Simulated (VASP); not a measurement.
Wanted: the native input for a VASP 6.6.1 run.

```
Task                   : single point
Functional             : PBE
Potentials or basis    : VASP PAW PBE potentials, release 64 (Si)
Cutoff                 : 520 eV
k mesh                 : 10 × 10 × 10
Occupations            : gaussian, width 0.05 eV
Spin                   : no spin polarisation
Dipole correction      : no
Further INCAR settings : ALGO = Normal; EDIFF = 1e-07; NBANDS = 16
```

The structure of Si lies in POSCAR:

```
Si
1.0
   -3.3455832176      3.3455832176      1.9304179803
    3.3455832176     -3.3455832176      1.9304179803
    3.3455832176      3.3455832176     -1.9304179803
Si
4
Direct
    0.1543670534      0.1543670534      0.3572210152
    0.7971460381      0.7971460381      0.6427789848
    0.2028539619      0.8456329466      0.0000000000
    0.8456329466      0.2028539619      0.0000000000
```

This cell differs from its parent crystal: atoms displaced along a vibrational mode.

The input as run:

INCAR

```
  ALGO = Normal
  EDIFF = 1E-7
  ENCUT = 520
  GGA = PE
  ISIF = 2
  ISMEAR = 0
  LASPH = T
  LCHARG = F
  LREAL = F
  LWAVE = F
  NBANDS = 16
  NELM = 100
  PREC = Accurate
  SIGMA = 0.05
```

KPOINTS

```
k-points
0
Gamma
  10 10 10
```

Potentials or basis: VASP PAW PBE potentials, release 64 (Si).

Run with:

```sh
$ cat potpaw_PBE.64/Si/POTCAR > POTCAR
$ mpirun -np 1 vasp_std > vasp.out
```

Results of the run:

```json
{
  "Pressure": "-0.4 GPa",
  "Largest force": "0.231 eV/Å",
  "Band gap on the k mesh": "0.35 eV (least direct gap 0.60 eV)"
}
```

Caveat: the cell differs from its parent crystal (atoms displaced along a vibrational mode).

Run time: 2.2 min on 1 thread of Intel Xeon 6975P-C, on a shared host, peak memory 0.29 GiB.
